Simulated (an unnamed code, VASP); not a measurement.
## Na in VASP and in the unnamed code

```
Na
1.0
     3.79195    0.00000    0.00000
    -1.89597    3.28392    0.00000
     0.00000    0.00000    6.19476
Na
2
Direct
  0.33333 0.66667 0.25000
  0.66667 0.33333 0.75000
```

Change from the starting cell: volume scaled by 1.02.

Alike in both runs: task single point; functional PBE; k mesh 13 × 13 × 7; occupations fermi-dirac, width 0.05 eV; no spin polarisation.

|  | VASP | unnamed code |
| --- | --- | --- |
| version | VASP 6.6.1 | unnamed code |
| potentials or method | VASP PAW PBE potentials, release 64 (Na_pv), cutoff 520 eV | all-electron LAPW, scalar-relativistic |

```tsv
	VASP	unnamed code	unnamed code less VASP
pressure (GPa)	-0.3	-0.3	+0.01
traceless stress, the component that is largest in VASP (GPa)	0.08	0.08	0.000
```

The unnamed code ran all-electron here, and VASP with PAW potentials.

Time and hardware:

- unnamed code: 3.3 s of wall time on 1 thread of an Intel Xeon 6975P-C (Granite Rapids), started by `dft run input.yaml --threads 1 --pin off --max-ram 3072MiB --backend cpu --events-out ev --progress --plain --runs-dir out`.

Each time is that of a single run on a host shared with other jobs, which can slow it. A run may also have computed things that aren't shown. The unnamed code was a development build. These times show the scale of the cost.
